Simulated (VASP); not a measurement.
# TaC in VASP: single point with PBE

Aim: the single point of TaC with PBE.

Everything below comes from runs of VASP 6.6.1. Logs are shortened: lines on timing, memory, paths and dates and some standing lists are left out, and cuts for length are marked.

### Step 1. The cell of the first run

The cell holds a slab with vacuum, 22 atoms: a = 3.164 Å, b = 7.751 Å, c = 24.135 Å, α = 90.00°, β = 90.00°, γ = 90.00°.

### Step 2. Single point, PBE

INCAR

```
SYSTEM = TaC
PREC = Accurate
ENCUT = 520
EDIFF = 1E-6
ISMEAR = 0
SIGMA = 0.1
LREAL = .False.
LASPH = .True.
NELM = 120
ALGO = Normal
ISIF = 2
LWAVE = .False.
LCHARG = .False.
LDIPOL = .True.
IDIPOL = 3
DIPOL = 0.5 0.5 0.500
GGA = PE
NBANDS = 100
GGA_COMPAT = .False.
NELMDL = -8
```

KPOINTS

```
regular mesh
0
Gamma
  11 5 1
  0 0 0
```

POSCAR

```
TaC
1.0
    3.1644852845      0.0000000000      0.0000000000
    0.0000000000      7.7513742456      0.0000000000
    0.0000000000      0.0000000000     24.1350821543
Ta C
11 11
Direct
    0.5000000000      0.6666666667      0.3107509621
    0.0000000000      0.3333333333      0.3486007697
    0.5000000000      0.0000000000      0.3864505773
    0.0000000000      0.6666666667      0.4243003848
    0.5000000000      0.3333333333      0.4621501924
    0.0000000000      0.0000000000      0.5000000000
    0.5000000000      0.6666666667      0.5378498076
    0.0000000000      0.3333333333      0.5756996152
    0.5000000000      0.0000000000      0.6135494227
    0.0000000000      0.6666666667      0.6513992303
    0.5000000000      0.3333333333      0.6892490379
    0.5000000000      0.1666666667      0.3107509621
    0.0000000000      0.8333333333      0.3486007697
    0.5000000000      0.5000000000      0.3864505773
    0.0000000000      0.1666666667      0.4243003848
    0.5000000000      0.8333333333      0.4621501924
    0.0000000000      0.5000000000      0.5000000000
    0.5000000000      0.1666666667      0.5378498076
    0.0000000000      0.8333333333      0.5756996152
    0.5000000000      0.5000000000      0.6135494227
    0.0000000000      0.1666666667      0.6513992303
    0.5000000000      0.8333333333      0.6892490379
```

Potentials or basis: VASP PAW PBE potentials, release 64 (Ta_pv, C).

The run is started by

```
> cat potpaw_PBE.64/Ta_pv/POTCAR potpaw_PBE.64/C/POTCAR > POTCAR
> mpirun -np 1 vasp_std > vasp.out
```

OUTCAR:

```text
SYSTEM = TaC
   PREC = Accurate
   ENCUT = 520
   EDIFF = 1E-6
   ISMEAR = 0
   LREAL = .False.
   LASPH = .True.
   NELM = 120
   ISIF = 2
   GGA = PE
   NELMDL = -8

 ion  position               nearest neighbor table
   1  0.500  0.667  0.311-  13 2.24  13 2.24  14 2.24   4 3.16   4 3.16   3 3.16   2 3.16   2 3.16

   2  0.000  0.333  0.349-  15 2.24  12 2.24  12 2.24  14 2.24  14 2.24   5 3.16   5 3.16   4 3.16
                             3 3.16   3 3.16   1 3.16   1 3.16
   3  0.500  0.000  0.386-  16 2.24  15 2.24  15 2.24  13 2.24  13 2.24  12 2.24   5 3.16   4 3.16
                             4 3.16   6 3.16   6 3.16   2 3.16   2 3.16   1 3.16
   4  0.000  0.667  0.424-  13 2.24  14 2.24  14 2.24  16 2.24  16 2.24  17 2.24   3 3.16   3 3.16
                             1 3.16   1 3.16   2 3.16   6 3.16   5 3.16   5 3.16   7 3.16   7 3.16
   5  0.500  0.333  0.462-  14 2.24  15 2.24  15 2.24  17 2.24  17 2.24  18 2.24   3 3.16   2 3.16
                             2 3.16   6 3.16   6 3.16   4 3.16   4 3.16   7 3.16   8 3.16   8 3.16
   6  0.000  0.000  0.500-  16 2.24  18 2.24  16 2.24  18 2.24  15 2.24  19 2.24   3 3.16   9 3.16
                             3 3.16   9 3.16   7 3.16   5 3.16   7 3.16   5 3.16   8 3.16   4 3.16
   7  0.500  0.667  0.538-  20 2.24  19 2.24  19 2.24  17 2.24  17 2.24  16 2.24   9 3.16  10 3.16
                            10 3.16   6 3.16   6 3.16   8 3.16   8 3.16   5 3.16   4 3.16   4 3.16
   8  0.000  0.333  0.576-  21 2.24  20 2.24  20 2.24  18 2.24  18 2.24  17 2.24   9 3.16   9 3.16
                            11 3.16  11 3.16  10 3.16   6 3.16   7 3.16   7 3.16   5 3.16   5 3.16
   9  0.500  0.000  0.614-  18 2.24  19 2.24  19 2.24  21 2.24  21 2.24  22 2.24   7 3.16   8 3.16
                             8 3.16   6 3.16   6 3.16  10 3.16  10 3.16  11 3.16
  10  0.000  0.667  0.651-  19 2.24  22 2.24  22 2.24  20 2.24  20 2.24   7 3.16   7 3.16   8 3.16
                             9 3.16   9 3.16  11 3.16  11 3.16
  11  0.500  0.333  0.689-  21 2.24  21 2.24  20 2.24   8 3.16   8 3.16   9 3.16  10 3.16  10 3.16

  12  0.500  0.167  0.311-   2 2.24   2 2.24   3 2.24
  13  0.000  0.833  0.349-   4 2.24   1 2.24   1 2.24   3 2.24   3 2.24
  14  0.500  0.500  0.386-   5 2.24   4 2.24   4 2.24   2 2.24   2 2.24   1 2.24
  15  0.000  0.167  0.424-   2 2.24   3 2.24   3 2.24   5 2.24   5 2.24   6 2.24
  16  0.500  0.833  0.462-   3 2.24   4 2.24   4 2.24   6 2.24   6 2.24   7 2.24
  17  0.000  0.500  0.500-   5 2.24   7 2.24   5 2.24   7 2.24   4 2.24   8 2.24
  18  0.500  0.167  0.538-   9 2.24   8 2.24   8 2.24   6 2.24   6 2.24   5 2.24
  19  0.000  0.833  0.576-  10 2.24   9 2.24   9 2.24   7 2.24   7 2.24   6 2.24
  20  0.500  0.500  0.614-   7 2.24   8 2.24   8 2.24  10 2.24  10 2.24  11 2.24
  21  0.000  0.167  0.651-   8 2.24  11 2.24  11 2.24   9 2.24   9 2.24
  22  0.500  0.833  0.689-  10 2.24  10 2.24   9 2.24

  LATTYP: Found a simple orthorhombic cell.
 ALAT       =     3.1644852845
 B/A-ratio  =     2.4494897428
 C/A-ratio  =     7.6268587099

  Lattice vectors:

 A1 = (   3.1644852845,   0.0000000000,   0.0000000000)
 A2 = (   0.0000000000,   7.7513742456,   0.0000000000)
 A3 = (   0.0000000000,   0.0000000000,  24.1350821543)

Analysis of symmetry for initial positions (statically):
=====================================================================
 Subroutine PRICEL returns:
 Original cell was already a primitive cell.

 Routine SETGRP: Setting up the symmetry group for a
 simple orthorhombic supercell.

 Subroutine GETGRP returns: Found  4 space group operations
 (whereof  4 operations were pure point group operations)
 out of a pool of  8 trial point group operations.

The static configuration has the point symmetry C_2h.

Analysis of symmetry for dynamics (positions and initial velocities):
=====================================================================
 Subroutine PRICEL returns:
 Original cell was already a primitive cell.

 Routine SETGRP: Setting up the symmetry group for a
 simple orthorhombic supercell.

 Subroutine GETGRP returns: Found  4 space group operations
 (whereof  4 operations were pure point group operations)
 out of a pool of  8 trial point group operations.

The dynamic configuration has the point symmetry C_2h.

 Subroutine INISYM returns: Found  4 space group operations
 (whereof  4 operations are pure point group operations),
 and found     1 'primitive' translations

----------------------------------------------------------------------------------------

                                     Primitive cell

  volume of cell :     592.0121

  direct lattice vectors                    reciprocal lattice vectors
     3.164485284  0.000000000  0.000000000     0.316007158  0.000000000  0.000000000
     0.000000000  7.751374246  0.000000000     0.000000000  0.129009382  0.000000000
     0.000000000  0.000000000 24.135082154     0.000000000  0.000000000  0.041433462

  length of vectors
     3.164485284  7.751374246 24.135082154     0.316007158  0.129009382  0.041433462

  position of ions in fractional coordinates (direct lattice)
     0.500000000  0.666666667  0.310750962
     0.000000000  0.333333333  0.348600770
     0.500000000  0.000000000  0.386450577
     0.000000000  0.666666667  0.424300385
     0.500000000  0.333333333  0.462150192
     0.000000000  0.000000000  0.500000000
[... 14 lines left out ...]
     0.000000000  0.166666667  0.651399230
     0.500000000  0.833333333  0.689249038

  ion indices of the primitive-cell ions
   primitive index   ion index
                 1           1
                 2           2
                 3           3
                 4           4
                 5           5
                 6           6
[... 14 lines left out ...]
                21          21
                22          22

----------------------------------------------------------------------------------------

 KPOINTS: regular mesh

Automatic generation of k-mesh.
 Grid dimensions read from file:
 generate k-points for:   11    5    1

 Generating k-lattice:

  Cartesian coordinates                     Fractional coordinates (reciprocal lattice)
     0.028727923  0.000000000  0.000000000     0.090909091  0.000000000  0.000000000
     0.000000000  0.025801876  0.000000000     0.000000000  0.200000000  0.000000000
     0.000000000  0.000000000  0.041433462     0.000000000  0.000000000  1.000000000

  Length of vectors
     0.028727923  0.025801876  0.041433462

  Shift w.r.t. Gamma in fractional coordinates (k-lattice)
     0.000000000  0.000000000  0.000000000

 Subroutine IBZKPT returns following result:
 ===========================================

 Found     18 irreducible k-points:

 Following reciprocal coordinates:
            Coordinates               Weight
  0.000000  0.000000  0.000000      1.000000
  0.090909  0.000000  0.000000      2.000000
  0.181818  0.000000  0.000000      2.000000
  0.272727  0.000000  0.000000      2.000000
  0.363636  0.000000  0.000000      2.000000
  0.454545  0.000000  0.000000      2.000000
[... 10 lines left out ...]
  0.363636  0.400000  0.000000      4.000000
  0.454545  0.400000  0.000000      4.000000
   k-points           NKPTS =     18   k-points in BZ     NKDIM =     18   number of bands    NBANDS=    100
   number of dos      NEDOS =    301   number of ions     NIONS =     22
   total plane-waves  NPLWV = 259200
   dimension x,y,z NGX =    24 NGY =   60 NGZ =  180
   dimension x,y,z NGXF=    48 NGYF=  120 NGZF=  360
   ions per type =              11  11
   NGX,Y,Z   is equivalent  to a cutoff of  12.61, 12.87, 12.40 a.u.
   NGXF,Y,Z  is equivalent  to a cutoff of  25.22, 25.74, 24.80 a.u.
 SYSTEM =  TaC
   PREC   = accura    normal or accurate (medium, high low for compatibility)
   ISTART =      0    job   : 0-new  1-cont  2-samecut
   ICHARG =      2    charge: 1-file 2-atom 10-const
   ISPIN  =      1    spin polarized calculation?
   LNONCOLLINEAR =      F non collinear calculations
   LSORBIT =      F    spin-orbit coupling
   LASPH  =      T    aspherical Exc in radial PAW
   ENCUT  =  520.0 eV  38.22 Ry    6.18 a.u.   5.88 14.41 44.88*2*pi/ulx,y,z
   NELM   =    120;   NELMIN=  2; NELMDL= -8     # of ELM steps
   EDIFF  = 0.1E-05   stopping-criterion for ELM
   LREAL  =      F    real-space projection
   EDIFFG = 0.1E-04   stopping-criterion for IOM
   NSW    =      0    number of steps for IOM
   IBRION =     -1    ionic relax: 0-MD 1-quasi-New 2-CG
   NFREE  =      0    steps in history (QN), initial steepest desc. (CG)
   ISIF   =      2    stress and relaxation
   ISYM   =      2    0-nonsym 1-usesym 2-fastsym
   POTIM  = 0.5000    time-step for ionic-motion
   TEBEG  =    0.0;   TEEND  =   0.0 temperature during run
   PSTRESS=    0.0 pullay stress
   NELECT =     165.0000    total number of electrons
   NUPDOWN=      -1.0000    fix difference up-down
   EMIN   =  10.00;   EMAX   =-10.00  energy-range for DOS
   EFERMI =   0.00;   METHOD = LEGACY
   ISMEAR =     0;   SIGMA  =   0.10  broadening in eV -4-tet -1-fermi 0-gaus
   EFERMI_NEDOS =   21; number of points for ismear=-14 and -15
   IALGO  =     38    algorithm
   IMIX   =      4    mixing-type and parameters
     AMIX     =   0.40;   BMIX     =  1.00
     AMIX_MAG =   1.60;   BMIX_MAG =  1.00
  volume/ion in A,a.u.               =      26.91       181.60
  Fermi-wavevector in a.u.,A,eV,Ry     =   1.069365  2.020807 15.558826  1.143541
  Thomas-Fermi vector in A             =   2.205042
   LORBIT       =      0    0 simple, 1 ext, 2 COOP (PROOUT), +10 PAW based schemes
   GGA     = PE    functional components
   LHFCALC =     F    Hartree Fock is set to
   AEXX    =    0.0000 exact exchange contribution
   IVDW    =     0    specifies the selected vdW correction
   LEPSILON=     F    determine dielectric tensor
   LRPA    =     F    only Hartree local field effects (RPA)
 non-spin polarized calculation
 Gauss-broadening in eV      SIGMA  =   0.10
  energy-cutoff  :      520.00
  volume of cell :      592.01
 maximum number of plane-waves:     15991
 NGX is ok and might be reduce to    24

 dipolmoment           0.000000      0.000000      0.000000 electrons x Angstroem

 number of electron     164.9999997 magnetization

 dipolmoment           0.000000      0.000000     -0.000000 electrons x Angstroem

 Free energy of the ion-electron system (eV)
  ---------------------------------------------------
  ext. energy  EPLUGINS =         0.00000000
  ---------------------------------------------------
  free energy    TOTEN  =      -231.89845480 eV

  energy without entropy =     -231.85652940  energy(sigma->0) =     -231.87749210

 E-fermi :   0.7569     XC(G=0):  -6.4488

 val. band max:        0.7559162823   @ k =   0.3636   0.0000   0.0000
 cond. band min:       0.7669825500   @ k =   0.4545   0.0000   0.0000
 fundamental gap:      0.0110662677
 Fermi energy:         0.7569139033

 k-point     1 :       0.0000    0.0000    0.0000
  band No.  band energies     occupation
      1     -34.8941      2.00000
      2     -34.8489      2.00000
      3     -34.8449      2.00000
      4     -34.7816      2.00000
      5     -34.7812      2.00000
      6     -34.7284      2.00000
[... 86 lines left out ...]
     93       2.1895      0.00000
     94       2.2216      0.00000

 k-point     2 :       0.0909    0.0000    0.0000
  band No.  band energies     occupation
      1     -34.8853      2.00000
      2     -34.8406      2.00000
      3     -34.8378      2.00000
      4     -34.7792      2.00000
      5     -34.7777      2.00000
      6     -34.7253      2.00000
[... 1638 lines left out ...]
     93       3.0145      0.00000
     94       3.0775      0.00000
 [bands above 94 left out]

------------------------ aborting loop because EDIFF is reached ----------------------------------------

 vacuum level on the upper side and lower side of the slab       (xc-potential included)        -0.117        -0.117

  FORCE on cell =-STRESS in cart. coord.  units (eV):
  Direction    XX          YY          ZZ          XY          YZ          ZX
  --------------------------------------------------------------------------------------
  -------------------------------------------------------------------------------------
  Total      -15.1838280    -14.2302514    -16.7138072      0.0000000      0.6689978      0.0000000
  in kB      -41.0923795    -38.5116909    -45.2330011      0.0000000      1.8105257      0.0000000
  external PRESSURE =     -41.6123571 kB  Pullay stress =       0.0000000 kB

 VOLUME and BASIS-vectors are now :
 -----------------------------------------------------------------------------
  energy-cutoff  :      520.00
  volume of cell :      592.01
      direct lattice vectors                 reciprocal lattice vectors
     3.164485284  0.000000000  0.000000000     0.316007158  0.000000000  0.000000000
     0.000000000  7.751374246  0.000000000     0.000000000  0.129009382  0.000000000
     0.000000000  0.000000000 24.135082154     0.000000000  0.000000000  0.041433462

 POSITION                                       TOTAL-FORCE (eV/Angst)
 -----------------------------------------------------------------------------------
      1.58224      5.16758      7.50000        -0.000000      0.838248      3.654496
      0.00000      2.58379      8.41351        -0.000000     -2.512975     -1.253732
      1.58224      0.00000      9.32702        -0.000000      0.039433     -2.394381
      0.00000      5.16758     10.24052         0.000000     -0.373023      0.133024
      1.58224      2.58379     11.15403         0.000000      0.545775     -0.219980
      0.00000      0.00000     12.06754        -0.000000      0.000000      0.000000
[... 14 lines left out ...]
      0.00000      1.29190     15.72157        -0.000000      1.233724      1.356586
      1.58224      6.45948     16.63508        -0.000000     -1.349660     -2.449878
 -----------------------------------------------------------------------------------
    total drift:                                0.000000      0.000000     -0.000000

  FREE ENERGIE OF THE ION-ELECTRON SYSTEM (eV)
  ---------------------------------------------------
  free  energy   TOTEN  =      -231.8984547971 eV

  energy  without entropy=     -231.8565293999  energy(sigma->0) =     -231.87749210

 vacuum level on the upper side and lower side of the slab         5.097         5.097
```

Wall time 61 min (1 thread of Oxide Virtual Turin-like, shared host); peak memory 0.97 GiB.

Results:

* Free energy: -231.8985 eV
* Largest force: 3.749 eV/Å
* Band gap on the k mesh: zero (an odd number of electrons rules out a gap without spin polarisation)

Forces on the atoms (eV/Å):
```
Ta   0.000  0.838  3.654
Ta   0.000 -2.513 -1.254
Ta   0.000  0.039 -2.394
Ta   0.000 -0.373  0.133
Ta   0.000  0.546 -0.220
Ta   0.000  0.000  0.000
Ta   0.000 -0.546  0.220
Ta   0.000  0.373 -0.133
Ta   0.000 -0.039  2.394
Ta   0.000  2.513  1.254
Ta   0.000 -0.838 -3.654
C    0.000  1.350  2.450
C    0.000 -1.234 -1.357
C    0.000  0.847 -1.187
C    0.000  0.534 -0.192
C    0.000  0.154  0.085
C    0.000  0.000  0.000
C    0.000 -0.154 -0.085
C    0.000 -0.534  0.192
C    0.000 -0.847  1.187
C    0.000  1.234  1.357
C    0.000 -1.350 -2.450
```

Levels at points of the mesh, in eV from the Fermi level:
```tsv
k point	band 80	band 81	band 82	band 83	band 84	band 85
(0.00, 0.00, 0.00)	-0.44	-0.40	-0.14	0.06	0.06	0.09
```

Caveat: spin-orbit coupling is left out, which moves the levels of the heavy elements; an odd number of electrons without spin polarisation forces a metal; a magnetic or distorted state may lie lower.
